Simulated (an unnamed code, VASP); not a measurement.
## ScAl: VASP beside the unnamed code

```
Sc Al
1.0
     3.40372    0.00000    0.00000
     0.00000    3.40372    0.00000
     0.00000    0.00000    3.40372
Sc Al
1 1
Direct
  0.50000 0.50000 0.50000
  0.00000 0.00000 0.00000
```

Change from the starting cell: volume scaled by 1.03.

Alike in both runs: task single point; functional LDA; k mesh 10 × 10 × 10; occupations fermi-dirac, width 0.05 eV; no spin polarisation.

```csv
,VASP,unnamed code
version,VASP 6.6.1,unnamed code
potentials or method,"VASP PAW LDA potentials, release 64 (Sc_sv, Al), cutoff 520 eV","all-electron LAPW, scalar-relativistic"
```

```csv
,VASP,unnamed code,unnamed code less VASP
pressure (GPa),-6.1,-6.3,-0.11
```

LDA's correlation is that of Perdew and Zunger in VASP and of Perdew and Wang (1992) in the unnamed code. The unnamed code ran all-electron here, and VASP with PAW potentials.
